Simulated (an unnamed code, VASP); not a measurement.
## Two plane-wave programs on TaN

File INCAR:

```
PREC = Accurate
ENCUT = 520
EDIFF = 1E-6
ISMEAR = 0
SIGMA = 0.15
LREAL = False
LASPH = True
NELM = 80
ALGO = Normal
ISIF = 2
LWAVE = False
LCHARG = True
GGA = PE
LELF = True
LVHAR = True
NBANDS = 24
```

Contents of KPOINTS:

```
regular mesh
0
Gamma
  15 15 8
```

POSCAR

```
TaN
1.0
    2.9168996769      0.0000000000      0.0000000000
   -1.4584498385      2.5261092205      0.0000000000
    0.0000000000      0.0000000000      5.9142266377
Ta N
2 2
Direct
   -0.0342829754      0.0000000000      0.0000000000
    0.0342829754      0.0000000000      0.5000000000
    0.3333333333      0.6666666667      0.2500000000
    0.6666666667      0.3333333333      0.7500000000
```

Input for the unnamed code:

```yaml
crystal:
  lattice:
    - [2.9168996769, 0.0, 0.0]
    - [-1.4584498385, 2.5261092205, 0.0]
    - [0.0, 0.0, 5.9142266377]
  atoms:
    - { symbol: Ta, position: [-0.0342829754, 0.0, 0.0] }
    - { symbol: Ta, position: [0.0342829754, 0.0, 0.5] }
    - { symbol: "N", position: [0.3333333333, 0.6666666667, 0.25] }
    - { symbol: "N", position: [0.6666666667, 0.3333333333, 0.75] }
basis:
  ecutwfc: 520.0
kpoints:
  mp_grid: { grid: [15, 15, 8] }
hamiltonian:
  xc: pbe
  pseudopotentials: { kind: paw, paw: { folder: soft_1 } }
scf:
  occupations: { method: gaussian, width: 0.15 }
output:
  forces: true
  stress: true
  eigenvalues: true
```

Change from the starting cell: mode 4 frozen in at -0.100 Å and mode 5 at +0.000 Å (largest displacements).

Alike in both runs: task single point; functional PBE; k mesh 15 × 15 × 8; occupations gaussian, width 0.15 eV; no spin polarisation.

|  | VASP | unnamed code |
| --- | --- | --- |
| version | VASP 6.6.1 | unnamed code |
| potentials or method | VASP PAW PBE potentials, release 64 (Ta_pv, N) | scalar-relativistic, plane waves, PAW |
| plane-wave cutoff (eV) | 520 | 520 |
| valence electrons in the cell | 32 | 36 |

|  | VASP | unnamed code | unnamed code less VASP |
| --- | --- | --- | --- |
| gap on the k mesh at the Fermi level (eV) | none | none | - |
| pressure (GPa) | 2.3 | 1.5 | -0.79 |
| traceless stress, the component that is largest in VASP (GPa) | 0.89 | 0.79 | -0.096 |
| rms of the force components (eV/Å) | 0.536 | 0.533 | -0.0026 |

Atom by atom the forces differ by 0.003 eV/Å (rms over components). A gap of «none» marks a metal or a gap that the smearing closes. VASP's potentials hold 32 valence electrons a cell and the unnamed code's 36, so a difference there can come from the potentials and not from the codes.

Spin-orbit coupling is off throughout.

Cost of the runs:

|  | unnamed code | VASP |
| --- | --- | --- |
| wall time | 31 s | not given |
| run on | 2 threads | 1 core |
| processor | Arm Neoverse N1 | Intel Xeon Platinum 8488C (Sapphire Rapids) |
| launch command | `dft run input.yaml --threads 2 --pin off --max-ram 4096MiB --backend cpu --events-out ev --progress --plain --runs-dir out` | `mpirun -np 1 vasp_std > vasp.out` |

Each run was timed once on a shared host, so it is rough. A time includes anything else that the run computed. The unnamed code was a development build.
